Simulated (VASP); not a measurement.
Zn2GeN2, 5 atoms in the cell. The structure is hexagonal, space group P6/mmm (No. 191). Conventional cell: a = 4.108 Å, b = 4.108 Å, c = 6.095 Å, α = 90.00°, β = 90.00°, γ = 120.00°. Within 3.1 Å of Zn (site symmetry -6m2) lie 3 Zn at 2.37 Å and 6 N at 2.70 Å. Within 2.3 Å of Ge (site symmetry 6/mmm) lie 2 N at 1.76 Å. N (site symmetry 6mm) has 1 Ge at 1.76 Å within 2.3 Å. The cell was generated, and may not be a known phase.

- Program: VASP 6.6.1
- Task: relaxation of cell and atoms
- Functional: PBE
- Potentials or basis: VASP PAW PBE potentials, release 64 (Zn, Ge_d, N)
- Cutoff: 600 eV
- k mesh: 12 × 12 × 6
- Occupations: gaussian, width 0.1 eV
- Spin: no spin polarisation
- Dipole correction: no
- Further INCAR settings: ALGO = Fast; EDIFF = 1e-06; IBRION = 2; EDIFFG = -0.01; NSW = 100; ISIF = 3

Potentials or basis: VASP PAW PBE potentials, release 64 (Zn, Ge_d, N).

Launch:

```bash
$ cat potpaw_PBE.64/Zn/POTCAR potpaw_PBE.64/Ge_d/POTCAR potpaw_PBE.64/N/POTCAR > POTCAR
$ mpirun -np 1 vasp_std > vasp.out
```

Hardware: 1 thread of Oxide Virtual Turin-like Processor (shared host).

Problem. How long does it take, and how much memory?

Solution. Run time: 26 min on 1 thread of Oxide Virtual Turin-like Processor (shared host), peak memory 0.38 GiB. Counts: scf iterations 53, k points 76, ion steps 8.
